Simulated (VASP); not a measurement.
# P (Im-3m) in VASP: further runs, part 2 of 2

VASP 6.6.1.

### 4 Relaxation of cell and atoms, PBEsol+D3(BJ), target pressure 200 GPa, at which the enthalpy is minimised

This run uses another cell than the first one, of 7.56 Å³/atom.

Input file INCAR:

```
ALGO = Normal
EDIFF = 1E-7
EDIFFG = -0.004
ENCUT = 500
GGA = PS
GGA_COMPAT = False
IBRION = 2
ISIF = 3
ISMEAR = 0
IVDW = 12
LASPH = True
LCHARG = False
LREAL = False
LWAVE = False
NELM = 120
NELMIN = 4
NSW = 70
PREC = Accurate
PSTRESS = 2000.0
SIGMA = 0.1
```

Input file KPOINTS:

```
k-points
0
Gamma
  24 24 24
```

Input file POSCAR:

```
P
1.0
   -1.2364158524      1.2364158524      1.2364158524
    1.2364158524     -1.2364158524      1.2364158524
    1.2364158524      1.2364158524     -1.2364158524
P
1
Direct
    0.0000000000      0.0000000000      0.0000000000
```

Potentials or basis: VASP PAW PBE potentials, release 64 (P).

The run is started by

```bash
$ cat potpaw_PBE.64/P/POTCAR > POTCAR
$ mpirun -np 1 vasp_std > vasp.out
```

OUTCAR:

```text
EDIFF = 1E-7
   EDIFFG = -0.004
   ENCUT = 500
   GGA = PS
   IBRION = 2
   ISIF = 3
   ISMEAR = 0
   IVDW = 12
   LASPH = True
   LREAL = False
   NELM = 120
   NELMIN = 4
   NSW = 70
   PREC = Accurate
   PSTRESS = 2000.0
 IVDW          = 12

 ion  position               nearest neighbor table
   1  0.000  0.000  0.000-

  LATTYP: Found a body centered cubic cell.
 ALAT       =     2.4728317048

  Lattice vectors:

 A1 = (  -1.2364158524,   1.2364158524,   1.2364158524)
 A2 = (   1.2364158524,  -1.2364158524,   1.2364158524)
 A3 = (   1.2364158524,   1.2364158524,  -1.2364158524)

Analysis of symmetry for initial positions (statically):
=====================================================================
 Subroutine PRICEL returns:
 Original cell was already a primitive cell.

 Routine SETGRP: Setting up the symmetry group for a
 body centered cubic supercell.

 Subroutine GETGRP returns: Found 48 space group operations
 (whereof 48 operations were pure point group operations)
 out of a pool of 48 trial point group operations.

The static configuration has the point symmetry O_h .

Analysis of symmetry for dynamics (positions and initial velocities):
=====================================================================
 Subroutine PRICEL returns:
 Original cell was already a primitive cell.

 Routine SETGRP: Setting up the symmetry group for a
 body centered cubic supercell.

 Subroutine GETGRP returns: Found 48 space group operations
 (whereof 48 operations were pure point group operations)
 out of a pool of 48 trial point group operations.

The dynamic configuration has the point symmetry O_h .

 Subroutine INISYM returns: Found 48 space group operations
 (whereof 48 operations are pure point group operations),
 and found     1 'primitive' translations

----------------------------------------------------------------------------------------

                                     Primitive cell
[... 91 lines left out ...]
   EDIFFG = -.4E-02   stopping-criterion for IOM
   NSW    =     70    number of steps for IOM
   IBRION =      2    ionic relax: 0-MD 1-quasi-New 2-CG
   NFREE  =      1    steps in history (QN), initial steepest desc. (CG)
   ISIF   =      3    stress and relaxation
   ISYM   =      2    0-nonsym 1-usesym 2-fastsym
   POTIM  = 0.5000    time-step for ionic-motion
   TEBEG  =    0.0;   TEEND  =   0.0 temperature during run
   PSTRESS= 2000.0 pullay stress
   NELECT =       5.0000    total number of electrons
   NUPDOWN=      -1.0000    fix difference up-down
   EMIN   =  10.00;   EMAX   =-10.00  energy-range for DOS
   EFERMI =   0.00;   METHOD = LEGACY
   ISMEAR =     0;   SIGMA  =   0.10  broadening in eV -4-tet -1-fermi 0-gaus
   EFERMI_NEDOS =   21; number of points for ismear=-14 and -15
   IALGO  =     38    algorithm
   IMIX   =      4    mixing-type and parameters
     AMIX     =   0.40;   BMIX     =  1.00
     AMIX_MAG =   1.60;   BMIX_MAG =  1.00
  volume/ion in A,a.u.               =       7.56        51.02
  Fermi-wavevector in a.u.,A,eV,Ry     =   1.426309  2.695333 27.679110  2.034357
  Thomas-Fermi vector in A             =   2.546600
   LORBIT       =      0    0 simple, 1 ext, 2 COOP (PROOUT), +10 PAW based schemes
   GGA     = PS    functional components
   LHFCALC =     F    Hartree Fock is set to
   AEXX    =    0.0000 exact exchange contribution
   IVDW    =    12    specifies the selected vdW correction
   LEPSILON=     F    determine dielectric tensor
   LRPA    =     F    only Hartree local field effects (RPA)
 conjugate gradient relaxation of ions
 non-spin polarized calculation
 Gauss-broadening in eV      SIGMA  =   0.10
  energy-cutoff  :      500.00
  volume of cell :        7.56
 maximum number of plane-waves:       202
   NGX =  7   NGY =  7   NGZ =  7

--------------------------------------- Ionic step        1  -------------------------------------------

 number of electron       5.0000000 magnetization

 Free energy of the ion-electron system (eV)
  ---------------------------------------------------
  ext. energy  EPLUGINS =         0.00000000
  ---------------------------------------------------
  free energy    TOTEN  =        -2.74446365 eV

  energy without entropy =       -2.74303356  energy(sigma->0) =       -2.74374860

------------------------ aborting loop because EDIFF is reached ----------------------------------------

 Edisp (eV)   -0.75903

 E8    (eV) :    -0.4514
[... 73 lines left out ...]
--------------------------------------- Ionic step        3  -------------------------------------------

 number of electron       5.0000000 magnetization

 Free energy of the ion-electron system (eV)
  ---------------------------------------------------
  ext. energy  EPLUGINS =         0.00000000
  ---------------------------------------------------
  free energy    TOTEN  =        -2.73924161 eV

  energy without entropy =       -2.73781464  energy(sigma->0) =       -2.73852813

 E-fermi :  21.7579     XC(G=0): -14.5388

 val. band max:       21.7441097030   @ k =  -0.2500   0.2500   0.0417
 cond. band min:      21.7654720081   @ k =  -0.2917   0.2917   0.2500
 fundamental gap:      0.0213623051
 Fermi energy:        21.7578686085

 k-point     1 :       0.0000    0.0000    0.0000
  band No.  band energies     occupation
      1      -3.2465      2.00000
      2      35.7643      0.00000
      3      35.7643      0.00000
      4      35.7643      0.00000
      5      37.8446      0.00000
      6      37.8446      0.00000
[... 199 lines left out ...]
 k-point    24 :       0.4583    0.0417   -0.0000
  band No.  band energies     occupation
      1       7.1388      2.00000
      2       9.3298      2.00000
      3      26.3339      0.00000
      4      28.0347      0.00000
      5      31.7591      0.00000
      6      34.5469      0.00000

 [... further k-points ...]

------------------------ aborting loop because EDIFF is reached ----------------------------------------

 Edisp (eV)   -0.75942

 E8    (eV) :    -0.4516
[... 28 lines left out ...]
  energy  without entropy=       -3.4972344552  energy(sigma->0) =       -3.49794794

  enthalpy is  TOTEN    =         5.9343534972 eV   P V=        9.4330149242

 reached required accuracy - stopping structural energy minimisation
```

Wall time 26 s (1 thread of Intel Xeon 8481C, shared host); peak memory 0.13 GiB.

Results:

```
Free energy                                                : -3.4987 eV
Relaxed volume                                             : 7.56 Å³/atom
Relaxed cell                                               : a = 2.141 Å, b = 2.141 Å, c = 2.141 Å, α = 109.47°, β = 109.47°, γ = 109.47°
Space group after relaxing (to 0.1 Å)                      : Im-3m (No. 229)
Energy change on relaxing (the run minimises the enthalpy) : +4.8 meV/atom
Ionic steps                                                : 3
Pressure after relaxing                                    : 200.0 GPa
Band gap on the k mesh                                     : zero (an odd number of electrons rules out a gap without spin polarisation)
Dispersion energy per atom                                 : -0.759 eV
```

Step by step:
```tsv
step	energy change (eV)	largest force (eV/Å)	pressure (GPa)	volume (Å³)
1	0.0000	0.0000	199.61	7.56
2	0.0254	0.0000	201.73	7.54
3	0.0048	0.0000	200.02	7.56
```

Final structure:
```yaml
crystal:
  lattice:
    - [-1.23620, 1.23620, 1.23620]
    - [1.23620, -1.23620, 1.23620]
    - [1.23620, 1.23620, -1.23620]
  atoms:
    - { symbol: P, position: [0.00000, 0.00000, 0.00000] }
```

Levels at points of the mesh, in eV from the Fermi level:
| k point | band 1 | band 2 | band 3 | band 4 | band 5 | band 6 |
| --- | --- | --- | --- | --- | --- | --- |
| (0.00, 0.00, 0.00) | -25.00 | 14.01 | 14.01 | 14.01 | 16.09 | 16.09 |
| (0.50, 0.00, 0.00) | -14.18 | -13.01 | 5.73 | 6.24 | 9.35 | 12.11 |
| (0.50, 0.50, 0.50) | -4.30 | -4.30 | -4.30 | -1.93 | -1.93 | 3.12 |

Caveat: the cell is relaxed towards a set pressure, so the run minimises the enthalpy, not the energy; the PAW data sets were made with another functional, which shifts forces and pressure a little; an odd number of electrons without spin polarisation forces a metal; a magnetic or distorted state may lie lower.

### 5 The runs side by side

```csv
cell,gap on the mesh (eV),pressure (GPa)
"relaxed to 400 GPa from a = 2.065 Å, angles 109.5°, 1 atom",none,400.0
"relaxed to 48 GPa from a = 2.368 Å, angles 109.5°, 1 atom",none,48.0
"relaxed to 200 GPa from a = 2.142 Å, angles 109.5°, 1 atom",none,200.0
```

Alike in all rows: task relaxation of cell and atoms; level PBEsol+D3(BJ); potentials or basis VASP PAW PBE potentials, release 64 (P); no spin polarisation; k mesh 24 × 24 × 24; cutoff (eV) 500; smearing gaussian 0.1 eV.

Caveats: the cell is relaxed towards a set pressure, so the run minimises the enthalpy, not the energy; the PAW data sets were made with another functional, which shifts forces and pressure a little; an odd number of electrons without spin polarisation forces a metal; a magnetic or distorted state may lie lower.

Absolute energies hang on the potentials; compare differences alone.

The gap in the log of VASP goes by the Fermi energy; the results here count the filled bands.